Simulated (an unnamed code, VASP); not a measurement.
# Two plane-wave programs on Fe

```
Fe
1.0
    -2.30880    2.30880    1.22788
     2.30880   -2.30880    1.22788
     2.30880    2.30880   -1.22788
Fe
2
Cartesian
  0.0000 0.0000 0.0000
  0.0000 2.3088 0.6139
```

Alike in both runs: functional r2SCAN; k mesh 8 × 8 × 8; occupations gaussian, width 0.1 eV; collinear spin.

The unnamed code relaxed the structure, and its values are those at the end. VASP's run is a single point on that final structure, the one shown.

```csv
,VASP,unnamed code
version,VASP 6.6.1,unnamed code
potentials or method,"VASP PAW PBE potentials, release 64 (Fe)","scalar-relativistic, plane waves, PAW"
plane-wave cutoff (eV),520,500
valence electrons in the cell,16,32
```

```tsv
	VASP	unnamed code	unnamed code less VASP
gap on the k mesh at the Fermi level (eV)	none	none	-
pressure (GPa)	-0.1	0.1	+0.29
net moment per atom (μB)	2.82	2.82	+0.002
size of the moment on the site where the two differ most (μB)	2.86	2.88	+0.018
```

VASP's potentials were made for PBE, not for r2SCAN. Site moments also hang on the region over which each program counts them. A gap of «none» marks a metal or a gap that the smearing closes. VASP's potentials hold 16 valence electrons a cell and the unnamed code's 32, so a difference there can come from the potentials and not from the codes.

The k mesh is coarse, so the values compare programs but aren't converged.
